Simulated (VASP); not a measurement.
# Zr2S in VASP: a series of runs, part 2 of 2

VASP 6.6.1.

**3. Single point, PBE, collinear spin, ferromagnetic start**

File INCAR:

```
PREC = Accurate
ENCUT = 520
EDIFF = 1E-6
ISMEAR = 0
SIGMA = 0.1
LREAL = F
LASPH = T
NELM = 150
ALGO = Normal
ISIF = 2
LWAVE = F
LCHARG = T
ISPIN = 2
MAGMOM = 1 1 1 1 0 0
LORBIT = 11
LMAXMIX = 4
GGA = PE
LELF = T
LVHAR = T
NBANDS = 43
```

File KPOINTS:

```
Automatic mesh
0
Gamma
  6 6 1
```

File POSCAR:

```
Zr2S
1.0
    3.3134114972      0.0000000000      0.0000000000
   -1.6567057486      2.8694985298      0.0000000000
    0.0000000000      0.0000000000     22.3378038784
Zr S
4 2
Direct
    0.3333333333      0.6666666667      0.2827280068
    0.6666666667      0.3333333333      0.5590690768
    0.3333333333      0.6666666667      0.4409309232
    0.6666666667      0.3333333333      0.7172719932
    0.3333333333      0.6666666667      0.6396268526
    0.6666666667      0.3333333333      0.3603731474
```

Potentials or basis: VASP PAW PBE potentials, release 64 (Zr_sv, S).

The run is started by

```console
cat potpaw_PBE.64/Zr_sv/POTCAR potpaw_PBE.64/S/POTCAR > POTCAR
mpirun -np 1 vasp_std > vasp.out
```

OUTCAR:

```text
PREC = Accurate
   ENCUT = 520
   EDIFF = 1E-6
   ISMEAR = 0
   LREAL = F
   LASPH = T
   NELM = 150
   ISIF = 2
   ISPIN = 2
   LORBIT = 11
   GGA = PE

 ion  position               nearest neighbor table
   1  0.333  0.667  0.283-   6 2.58   6 2.58   6 2.58   3 3.53
   2  0.667  0.333  0.559-   5 2.63   5 2.63   5 2.63   3 3.26   3 3.26   3 3.26   4 3.53
   3  0.333  0.667  0.441-   6 2.63   6 2.63   6 2.63   2 3.26   2 3.26   2 3.26   1 3.53
   4  0.667  0.333  0.717-   5 2.58   5 2.58   5 2.58   2 3.53
   5  0.333  0.667  0.640-   4 2.58   4 2.58   4 2.58   2 2.63   2 2.63   2 2.63
   6  0.667  0.333  0.360-   1 2.58   1 2.58   1 2.58   3 2.63   3 2.63   3 2.63

  LATTYP: Found a hexagonal cell.
 ALAT       =     3.3134114972
 C/A-ratio  =     6.7416328751

  Lattice vectors:

 A1 = (   3.3134114972,   0.0000000000,   0.0000000000)
 A2 = (  -1.6567057486,   2.8694985298,   0.0000000000)
 A3 = (   0.0000000000,   0.0000000000,  22.3378038784)

Analysis of symmetry for initial positions (statically):
=====================================================================
 Subroutine PRICEL returns:
 Original cell was already a primitive cell.

 Routine SETGRP: Setting up the symmetry group for a
 hexagonal supercell.

 Subroutine GETGRP returns: Found 12 space group operations
 (whereof 12 operations were pure point group operations)
 out of a pool of 24 trial point group operations.

The static configuration has the point symmetry D_3d.

Analysis of symmetry for dynamics (positions and initial velocities):
=====================================================================
 Subroutine PRICEL returns:
 Original cell was already a primitive cell.

 Routine SETGRP: Setting up the symmetry group for a
 hexagonal supercell.

 Subroutine GETGRP returns: Found 12 space group operations
 (whereof 12 operations were pure point group operations)
 out of a pool of 24 trial point group operations.

The dynamic configuration has the point symmetry D_3d.

Analysis of structural, dynamic, and magnetic symmetry:
=====================================================================
 Subroutine PRICEL returns:
 Original cell was already a primitive cell.

 Routine SETGRP: Setting up the symmetry group for a
 hexagonal supercell.

 Subroutine GETGRP returns: Found 12 space group operations
 (whereof 12 operations were pure point group operations)
 out of a pool of 24 trial point group operations.

The overall configuration has the point symmetry D_3d.

 Subroutine INISYM returns: Found 12 space group operations
 (whereof 12 operations are pure point group operations),
 and found     1 'primitive' translations

----------------------------------------------------------------------------------------

                                     Primitive cell

  volume of cell :     212.3840

  direct lattice vectors                    reciprocal lattice vectors
     3.313411497  0.000000000  0.000000000     0.301803745  0.174246474  0.000000000
    -1.656705749  2.869498530  0.000000000     0.000000000  0.348492947  0.000000000
     0.000000000  0.000000000 22.337803878     0.000000000  0.000000000  0.044767158

  length of vectors
     3.313411497  3.313411497 22.337803878     0.348492947  0.348492947  0.044767158
[... 76 lines left out ...]
   NFREE  =      0    steps in history (QN), initial steepest desc. (CG)
   ISIF   =      2    stress and relaxation
   ISYM   =      2    0-nonsym 1-usesym 2-fastsym
   POTIM  = 0.5000    time-step for ionic-motion
   TEBEG  =    0.0;   TEEND  =   0.0 temperature during run
   PSTRESS=    0.0 pullay stress
   NELECT =      60.0000    total number of electrons
   NUPDOWN=      -1.0000    fix difference up-down
   EMIN   =  10.00;   EMAX   =-10.00  energy-range for DOS
   EFERMI =   0.00;   METHOD = LEGACY
   ISMEAR =     0;   SIGMA  =   0.10  broadening in eV -4-tet -1-fermi 0-gaus
   EFERMI_NEDOS =   21; number of points for ismear=-14 and -15
   IALGO  =     38    algorithm
   IMIX   =      4    mixing-type and parameters
     AMIX     =   0.40;   BMIX     =  1.00
     AMIX_MAG =   1.60;   BMIX_MAG =  1.00
  volume/ion in A,a.u.               =      35.40       238.87
  Fermi-wavevector in a.u.,A,eV,Ry     =   1.074199  2.029941 15.699802  1.153903
  Thomas-Fermi vector in A             =   2.210020
   LORBIT       =     11    0 simple, 1 ext, 2 COOP (PROOUT), +10 PAW based schemes
   GGA     = PE    functional components
   LHFCALC =     F    Hartree Fock is set to
   AEXX    =    0.0000 exact exchange contribution
   IVDW    =     0    specifies the selected vdW correction
   LEPSILON=     F    determine dielectric tensor
   LRPA    =     F    only Hartree local field effects (RPA)
 spin polarized calculation
 Gauss-broadening in eV      SIGMA  =   0.10
  energy-cutoff  :      520.00
  volume of cell :      212.38
 maximum number of plane-waves:      5760
 NGX is ok and might be reduce to    28
   NGX = 13   NGY = 13   NGZ = 83

 number of electron      60.0000001 magnetization       1.7802501

 Free energy of the ion-electron system (eV)
  ---------------------------------------------------
  ext. energy  EPLUGINS =         0.00000000
  ---------------------------------------------------
  free energy    TOTEN  =       -46.43202155 eV

  energy without entropy =      -46.41755597  energy(sigma->0) =      -46.42478876

 E-fermi :   3.6412     XC(G=0):  -7.0900

 val. band max:        3.5707037726   @ k =   0.3333   0.3333   0.0000
 cond. band min:       3.6637828530   @ k =   0.5000   0.0000   0.0000
 fundamental gap:      0.0930790805
 Fermi energy:         3.6412377066

 spin component 1

 k-point     1 :       0.0000    0.0000    0.0000
  band No.  band energies     occupation
      1     -45.7375      1.00000
      2     -45.7375      1.00000
      3     -45.2413      1.00000
      4     -45.1865      1.00000
      5     -24.0228      1.00000
      6     -24.0151      1.00000
[... 304 lines left out ...]
     41       7.3150      0.00000
     42       7.8396      0.00000
 Fermi energy:         3.6412377066

 spin component 2

 k-point     1 :       0.0000    0.0000    0.0000
  band No.  band energies     occupation
      1     -45.4776      1.00000
      2     -45.4775      1.00000
      3     -45.2515      1.00000
      4     -45.1967      1.00000
      5     -23.7831      1.00000
      6     -23.7562      1.00000
[... 304 lines left out ...]
     41       7.3371      0.00000
     42       8.1141      0.00000
 [bands above 42 left out]

------------------------ aborting loop because EDIFF is reached ----------------------------------------

  FORCE on cell =-STRESS in cart. coord.  units (eV):
  Direction    XX          YY          ZZ          XY          YZ          ZX
  --------------------------------------------------------------------------------------
  -------------------------------------------------------------------------------------
  Total        0.2265279      0.2265279      0.4407645      0.0000000     -0.0000000     -0.0000000
  in kB        1.7088753      1.7088753      3.3250279      0.0000000     -0.0000000     -0.0000000
  external PRESSURE =       2.2475928 kB  Pullay stress =       0.0000000 kB

 VOLUME and BASIS-vectors are now :
 -----------------------------------------------------------------------------
  energy-cutoff  :      520.00
  volume of cell :      212.38
      direct lattice vectors                 reciprocal lattice vectors
     3.313411497  0.000000000  0.000000000     0.301803745  0.174246474  0.000000000
    -1.656705749  2.869498530  0.000000000     0.000000000  0.348492947  0.000000000
     0.000000000  0.000000000 22.337803878     0.000000000  0.000000000  0.044767158

 POSITION                                       TOTAL-FORCE (eV/Angst)
 -----------------------------------------------------------------------------------
     -0.00000      1.91300      6.31552         0.000000     -0.000000     -0.056557
      1.65671      0.95650     12.48838        -0.000000      0.000000     -0.041616
     -0.00000      1.91300      9.84943         0.000000     -0.000000      0.041616
      1.65671      0.95650     16.02228        -0.000000      0.000000      0.056557
     -0.00000      1.91300     14.28786        -0.000000     -0.000000      0.008943
      1.65671      0.95650      8.04994        -0.000000      0.000000     -0.008943
 -----------------------------------------------------------------------------------
    total drift:                                0.000000     -0.000000      0.000000

  FREE ENERGIE OF THE ION-ELECTRON SYSTEM (eV)
  ---------------------------------------------------
  free  energy   TOTEN  =       -46.4320215488 eV

  energy  without entropy=      -46.4175559697  energy(sigma->0) =      -46.42478876

 total charge

# of ion       s       p       d       tot
------------------------------------------
    1        2.178   5.964   1.636   9.778
    2        2.188   5.976   1.630   9.794
    3        2.188   5.976   1.630   9.794
    4        2.178   5.964   1.636   9.778
    5        1.318   2.454   0.000   3.771
    6        1.318   2.454   0.000   3.771
--------------------------------------------------
tot         11.368  28.787   6.533  46.688

 magnetization (x)

# of ion       s       p       d       tot
------------------------------------------
    1        0.013   0.030   0.371   0.414
    2       -0.000   0.000  -0.017  -0.017
    3       -0.000   0.000  -0.017  -0.017
    4        0.013   0.030   0.371   0.414
    5       -0.000  -0.008   0.000  -0.008
    6       -0.000  -0.008   0.000  -0.008
--------------------------------------------------
tot          0.025   0.044   0.707   0.776
```

Run time: 4.5 min. Hardware: 1 thread of Intel Xeon Platinum 8559C (Emerald Rapids), shared host; peak memory 0.48 GiB.

What came out:

- Free energy: -46.4320 eV
- Largest force: 0.057 eV/Å
- Net moment: 1.78 μB per cell
- Site moments: Zr +0.41, -0.02; S -0.01 μB
- Valence electrons inside the program's atomic spheres: Zr 9.78, 9.79; S 3.77

Forces in eV/Å, atoms in the order of the input:
```
Zr   0.000  0.000 -0.057
Zr   0.000  0.000 -0.042
Zr   0.000  0.000  0.042
Zr   0.000  0.000  0.057
S    0.000  0.000  0.009
S    0.000  0.000 -0.009
```

Caveat: the k points lie up to 0.36 Å⁻¹ apart.
